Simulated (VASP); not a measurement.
# GaCo (Pm-3m) in VASP: a series of runs, part 2 of 2

VASP 6.6.1. Earlier steps stand in the parts before.

## 3. Single point, r2SCAN+U, collinear spin, ferromagnetic start

This run uses another cell than the first one, of 11.44 Å³/atom.

The input, POSCAR:

```
GaCo
1.0
    2.8391033400      0.0000000000      0.0000000000
    0.0000000000      2.8391033400      0.0000000000
    0.0000000000      0.0000000000      2.8391033400
Ga Co
1 1
Direct
    0.5000000000      0.5000000000      0.5000000000
    0.0000000000      0.0000000000      0.0000000000
```

The input, INCAR.step1:

```
ALGO = Normal ; EDIFF = 1E-4
ENCUT = 520 ; GGA = PE
ISMEAR = -5 ; ISPIN = 2
LASPH = T ; LCHARG = F
LDAU = T ; LDAUJ = 0 0
LDAUL = -1 2 ; LDAUTYPE = 2
LDAUU = 0 6.2 ; LMAXMIX = 4
LREAL = F ; LWAVE = T
MAGMOM = 0 2 ; NBANDS = 22
NELM = 150 ; PREC = Accurate
SIGMA = 0.05
```

The input, INCAR.step2:

```
ALGO = Normal ; EDIFF = 1E-7
ENCUT = 520 ; ISIF = 2
ISMEAR = -5 ; ISPIN = 2
ISTART = 1 ; LASPH = T
LCHARG = F ; LDAU = T
LDAUJ = 0 0 ; LDAUL = -1 2
LDAUPRINT = 1 ; LDAUTYPE = 2
LDAUU = 0 6.2 ; LMAXMIX = 4
LMIXTAU = T ; LORBIT = 11
LREAL = F ; LWAVE = F
MAGMOM = 0 2 ; METAGGA = R2SCAN
NBANDS = 22 ; NELM = 150
PREC = Accurate ; SIGMA = 0.05
```

The input, KPOINTS:

```
k-points
0
Gamma
  9 9 9
```

Potentials or basis: VASP PAW PBE potentials, release 64 (Ga_d, Co).

Launch:

```console
$ cat potpaw_PBE.64/Ga_d/POTCAR potpaw_PBE.64/Co/POTCAR > POTCAR
$ cp INCAR.step1 INCAR
$ mpirun -np 1 vasp_std > vasp.out
$ cp INCAR.step2 INCAR
$ mpirun -np 1 vasp_std > vasp.out
```

OUTCAR:

```text
EDIFF = 1E-7
   ENCUT = 520
   ISIF = 2
   ISMEAR = -5
   ISPIN = 2
   ISTART = 1
   LASPH = T
   LORBIT = 11
   LREAL = F
   METAGGA = R2SCAN
   NELM = 150
   PREC = Accurate

 ion  position               nearest neighbor table
   1  0.500  0.500  0.500-   2 2.46   2 2.46   2 2.46   2 2.46   2 2.46   2 2.46   2 2.46   2 2.46

   2  0.000  0.000  0.000-   1 2.46   1 2.46   1 2.46   1 2.46   1 2.46   1 2.46   1 2.46   1 2.46

  LATTYP: Found a simple cubic cell.
 ALAT       =     2.8391033400

  Lattice vectors:

 A1 = (   2.8391033400,   0.0000000000,   0.0000000000)
 A2 = (   0.0000000000,   2.8391033400,   0.0000000000)
 A3 = (   0.0000000000,   0.0000000000,   2.8391033400)

Analysis of symmetry for initial positions (statically):
=====================================================================
 Subroutine PRICEL returns:
 Original cell was already a primitive cell.

 Routine SETGRP: Setting up the symmetry group for a
 simple cubic supercell.

 Subroutine GETGRP returns: Found 48 space group operations
 (whereof 48 operations were pure point group operations)
 out of a pool of 48 trial point group operations.

The static configuration has the point symmetry O_h .

Analysis of symmetry for dynamics (positions and initial velocities):
=====================================================================
 Subroutine PRICEL returns:
 Original cell was already a primitive cell.

 Routine SETGRP: Setting up the symmetry group for a
 simple cubic supercell.

 Subroutine GETGRP returns: Found 48 space group operations
 (whereof 48 operations were pure point group operations)
 out of a pool of 48 trial point group operations.

The dynamic configuration has the point symmetry O_h .

Analysis of structural, dynamic, and magnetic symmetry:
=====================================================================
 Subroutine PRICEL returns:
 Original cell was already a primitive cell.

 Routine SETGRP: Setting up the symmetry group for a
 simple cubic supercell.

 Subroutine GETGRP returns: Found 48 space group operations
 (whereof 48 operations were pure point group operations)
 out of a pool of 48 trial point group operations.

The overall configuration has the point symmetry O_h .

 Subroutine INISYM returns: Found 48 space group operations
 (whereof 48 operations are pure point group operations),
 and found     1 'primitive' translations

----------------------------------------------------------------------------------------

                                     Primitive cell

  volume of cell :      22.8846

  direct lattice vectors                    reciprocal lattice vectors
     2.839103340  0.000000000  0.000000000     0.352223882  0.000000000  0.000000000
     0.000000000  2.839103340  0.000000000     0.000000000  0.352223882  0.000000000
     0.000000000  0.000000000  2.839103340     0.000000000  0.000000000  0.352223882

[... 116 lines left out ...]
   AEXX    =    0.0000 exact exchange contribution
   IVDW    =     0    specifies the selected vdW correction
   LEPSILON=     F    determine dielectric tensor
   LRPA    =     F    only Hartree local field effects (RPA)
 spin polarized calculation
 Fermi weights with tetrahedron method with Bloechl corrections
  energy-cutoff  :      520.00
  volume of cell :       22.88
 maximum number of plane-waves:       635
 NGX is ok and might be reduce to    24

atom =   2  type =  2  l = 2

 onsite density matrix

spin component  1

  0.9262  0.0000  0.0000  0.0000  0.0000
  0.0000  0.9262 -0.0000  0.0000  0.0000
  0.0000 -0.0000  0.9648  0.0000  0.0000
  0.0000  0.0000  0.0000  0.9262  0.0000
  0.0000  0.0000  0.0000  0.0000  0.9648

spin component  2

  0.9034 -0.0000 -0.0000  0.0000 -0.0000
 -0.0000  0.9034 -0.0000  0.0000  0.0000
 -0.0000 -0.0000  0.0607  0.0000  0.0000
  0.0000  0.0000  0.0000  0.9034 -0.0000
 -0.0000  0.0000  0.0000 -0.0000  0.0607

 occupancies and eigenvectors

  o =  0.0607  v =  0.0000  0.0000  0.0000  0.0000  0.0000  0.0000 -0.0000 -0.9999  0.0000  0.0106      0.0000  0.0000  0.0000  0.0000  0.0000  0.0000  0.0000  0.0000  0.0000  0.0000
  o =  0.0607  v =  0.0000  0.0000  0.0000  0.0000  0.0000  0.0000 -0.0000 -0.0106 -0.0000 -0.9999      0.0000  0.0000  0.0000  0.0000  0.0000  0.0000  0.0000  0.0000  0.0000  0.0000
  o =  0.9034  v =  0.0000  0.0000  0.0000  0.0000  0.0000  0.0000 -0.1377 -0.0000  0.9905 -0.0000      0.0000  0.0000  0.0000  0.0000  0.0000  0.0000  0.0000  0.0000  0.0000  0.0000
  o =  0.9034  v =  0.0000  0.0000  0.0000  0.0000  0.0000  0.0000  0.9905 -0.0000  0.1377 -0.0000      0.0000  0.0000  0.0000  0.0000  0.0000  0.0000  0.0000  0.0000  0.0000  0.0000
  o =  0.9034  v =  0.0000  0.0000  0.0000  0.0000  0.0000  1.0000  0.0000  0.0000  0.0000  0.0000      0.0000  0.0000  0.0000  0.0000  0.0000  0.0000  0.0000  0.0000  0.0000  0.0000
  o =  0.9262  v =  0.0000  0.0712  0.0000 -0.9975  0.0000  0.0000  0.0000  0.0000  0.0000  0.0000      0.0000  0.0000  0.0000  0.0000  0.0000  0.0000  0.0000  0.0000  0.0000  0.0000
  o =  0.9262  v =  1.0000  0.0000  0.0000  0.0000  0.0000  0.0000  0.0000  0.0000  0.0000  0.0000      0.0000  0.0000  0.0000  0.0000  0.0000  0.0000  0.0000  0.0000  0.0000  0.0000
  o =  0.9262  v =  0.0000 -0.9975 -0.0000 -0.0712  0.0000  0.0000  0.0000  0.0000  0.0000  0.0000      0.0000  0.0000  0.0000  0.0000  0.0000  0.0000  0.0000  0.0000  0.0000  0.0000
  o =  0.9648  v =  0.0000 -0.0000  0.0094 -0.0000 -1.0000  0.0000  0.0000  0.0000  0.0000  0.0000      0.0000  0.0000  0.0000  0.0000  0.0000  0.0000  0.0000  0.0000  0.0000  0.0000
  o =  0.9648  v =  0.0000 -0.0000  1.0000  0.0000  0.0094  0.0000  0.0000  0.0000  0.0000  0.0000      0.0000  0.0000  0.0000  0.0000  0.0000  0.0000  0.0000  0.0000  0.0000  0.0000

 number of electron      21.9999999 magnetization       1.8511890

 Free energy of the ion-electron system (eV)
  ---------------------------------------------------
  ext. energy  EPLUGINS =         0.00000000
  ---------------------------------------------------
  free energy    TOTEN  =       -21.22611923 eV

  energy without entropy =      -21.22611923  energy(sigma->0) =      -21.22611923

 E-fermi :  11.3962     XC(G=0): -14.7489

 val. band max:       12.0397113604   @ k =   0.3333   0.3333   0.3333
 cond. band min:      11.2207961972   @ k =   0.3333   0.3333   0.1111
 fundamental gap:     -0.8189151631
 Fermi energy:        11.3962486694

 spin component 1

 k-point     1 :       0.0000    0.0000    0.0000
  band No.  band energies     occupation
      1      -5.3792      1.00000
      2      -5.3792      1.00000
      3      -4.9512      1.00000
      4      -4.9512      1.00000
      5      -4.9512      1.00000
      6      -2.7524      1.00000
[... 1193 lines left out ...]
     21      35.4563      0.00000
     22      37.3672      0.00000

 [... further k-points ...]

------------------------ aborting loop because EDIFF is reached ----------------------------------------

  FORCE on cell =-STRESS in cart. coord.  units (eV):
  Direction    XX          YY          ZZ          XY          YZ          ZX
  --------------------------------------------------------------------------------------
  -------------------------------------------------------------------------------------
  Total        4.5072377      4.5072377      4.5072377     -0.0000000     -0.0000000      0.0000000
  in kB      315.5567301    315.5567301    315.5567301     -0.0000000     -0.0000000      0.0000000
  external PRESSURE =     315.5567301 kB  Pullay stress =       0.0000000 kB

 VOLUME and BASIS-vectors are now :
 -----------------------------------------------------------------------------
  energy-cutoff  :      520.00
  volume of cell :       22.88
      direct lattice vectors                 reciprocal lattice vectors
     2.839103340  0.000000000  0.000000000     0.352223882  0.000000000  0.000000000
     0.000000000  2.839103340  0.000000000     0.000000000  0.352223882  0.000000000
     0.000000000  0.000000000  2.839103340     0.000000000  0.000000000  0.352223882

 POSITION                                       TOTAL-FORCE (eV/Angst)
 -----------------------------------------------------------------------------------
      1.41955      1.41955      1.41955         0.000000      0.000000      0.000000
      0.00000      0.00000      0.00000         0.000000      0.000000      0.000000
 -----------------------------------------------------------------------------------
    total drift:                                0.000000      0.000000     -0.000000

  FREE ENERGIE OF THE ION-ELECTRON SYSTEM (eV)
  ---------------------------------------------------
  free  energy   TOTEN  =       -21.2261192328 eV

  energy  without entropy=      -21.2261192328  energy(sigma->0) =      -21.22611923

 total charge

# of ion       s       p       d       tot
------------------------------------------
    1        0.838   0.998  10.059  11.896
    2        0.444   0.585   7.506   8.535
--------------------------------------------------
tot          1.282   1.583  17.566  20.431

 magnetization (x)

# of ion       s       p       d       tot
------------------------------------------
    1       -0.007  -0.030  -0.012  -0.049
    2        0.014   0.020   1.874   1.908
--------------------------------------------------
tot          0.008  -0.010   1.861   1.860
```

Wall time 98 s (1 thread of AMD EPYC 9R45 (Zen 5), shared host); peak memory 0.15 GiB.

Results:

- Free energy: -21.2261 eV
- Pressure: 31.6 GPa
- Net moment: 1.85 μB per cell
- Site moments: Ga -0.05; Co +1.91 μB
- Valence electrons inside the program's atomic spheres: Ga 11.90; Co 8.54

Eigenvalues of the final occupation matrices:
| site | spin | trace | eigenvalues |
| --- | --- | --- | --- |
| site 2 d | 1 | 4.71 | 0.93 0.93 0.93 0.96 0.96 |
| site 2 d | 2 | 2.83 | 0.06 0.06 0.90 0.90 0.90 |

Caveat: the cell stands under pressure; the PAW data sets were made with another functional, which shifts forces and pressure a little; the U is typed as a test and isn't derived for this compound; tetrahedron occupations give inexact forces and stress in metals.
